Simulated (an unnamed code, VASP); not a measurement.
## Al: VASP beside the unnamed code

Contents of INCAR:

```
ALGO     = Normal         # electronic algorithm
DIPOL    = 0.5 0.5 0.500
EDIFF    = 1E-7           # SCF threshold, eV
ENCUT    = 520            # plane-wave cutoff, eV
GGA      = PS             # functional
IDIPOL   = 3            
ISIF     = 2              # what is computed and relaxed
ISMEAR   = 1              # smearing method
LASPH    = True           # aspherical terms in the spheres
LCHARG   = False          # write CHGCAR
LDIPOL   = True         
LREAL    = False          # projectors in reciprocal space
LWAVE    = False          # write WAVECAR
NBANDS   = 28             # bands
NELM     = 100            # most SCF steps
PREC     = Accurate       # precision mode
SIGMA    = 0.1            # smearing width, eV
```

Contents of KPOINTS:

```
k-points
0
Gamma
  8 12 1
```

Contents of POSCAR:

```
Al
1.0
    4.0144529650      0.0000000000      0.0000000000
    0.0000000000      2.8386469140      0.0000000000
    0.0000000000      0.0000000000     38.1932345700
Al
11
Direct
    0.0000000000      0.0000000000      0.3141917707
    0.5000000000      0.5000000000      0.3513534166
    0.0000000000      0.0000000000      0.3885150624
    0.5000000000      0.5000000000      0.4256767083
    0.0000000000      0.0000000000      0.4628383541
    0.5000000000      0.5000000000      0.5000000000
    0.0000000000      0.0000000000      0.5371616459
    0.5000000000      0.5000000000      0.5743232917
    0.0000000000      0.0000000000      0.6114849376
    0.5000000000      0.5000000000      0.6486465834
    0.0000000000      0.0000000000      0.6858082293
```

Input for the unnamed code:

```yaml
crystal:
  lattice:
    - [4.014452965, 0.0, 0.0]
    - [0.0, 2.838646914, 0.0]
    - [0.0, 0.0, 38.19323457]
  atoms:
    - { symbol: Al, position: [0.0, 0.0, 0.3141917707] }
    - { symbol: Al, position: [0.5, 0.5, 0.3513534166] }
    - { symbol: Al, position: [0.0, 0.0, 0.3885150624] }
    - { symbol: Al, position: [0.5, 0.5, 0.4256767083] }
    - { symbol: Al, position: [0.0, 0.0, 0.4628383541] }
    - { symbol: Al, position: [0.5, 0.5, 0.5] }
    - { symbol: Al, position: [0.0, 0.0, 0.5371616459] }
    - { symbol: Al, position: [0.5, 0.5, 0.5743232917] }
    - { symbol: Al, position: [0.0, 0.0, 0.6114849376] }
    - { symbol: Al, position: [0.5, 0.5, 0.6486465834] }
    - { symbol: Al, position: [0.0, 0.0, 0.6858082293] }
kpoints:
  mp_grid: { grid: [8, 12, 1] }
scf:
  occupations: { method: cold, width: 0.1 }
hamiltonian:
  xc: pbesol
  pseudopotentials: { kind: paw, paw: { folder: soft_1 } }
output:
  forces: true
  stress: false
  populations: false
efield:
  axis: 3
  dipole_correction: true
```

Alike in both runs: task single point; functional PBEsol; k mesh 8 × 12 × 1; no spin polarisation.

|  | VASP | unnamed code |
| --- | --- | --- |
| version | VASP 6.6.1 | unnamed code |
| potentials or method | VASP PAW PBE potentials, release 64 (Al) | plane-wave PAW, scalar-relativistic |
| plane-wave cutoff (eV) | 520 | 420 |
| occupations | methfessel-paxton of order 1, width 0.1 eV | cold, width 0.1 eV |
| valence electrons in the cell | 33 | 33 |

```csv
,VASP,unnamed code,unnamed code less VASP
rms of the force components (eV/Å),0.069,0.070,+0.0013
```

VASP's potentials were made for PBE, not for PBEsol, and the unnamed code warns of the same on its side. Atom by atom the forces differ by 0.003 eV/Å (rms over components).

Run times:

- unnamed code: 15 s of wall time on 2 threads of an Intel Xeon at 2.3 GHz, started by `dft run input.yaml --threads 2 --pin off --max-ram 4096MiB --backend cpu --events-out ev --progress --plain --runs-dir out`.

Each run was timed once on a host shared with other jobs, which can slow it. A run may also have computed things that aren't shown. The unnamed code was a development build.
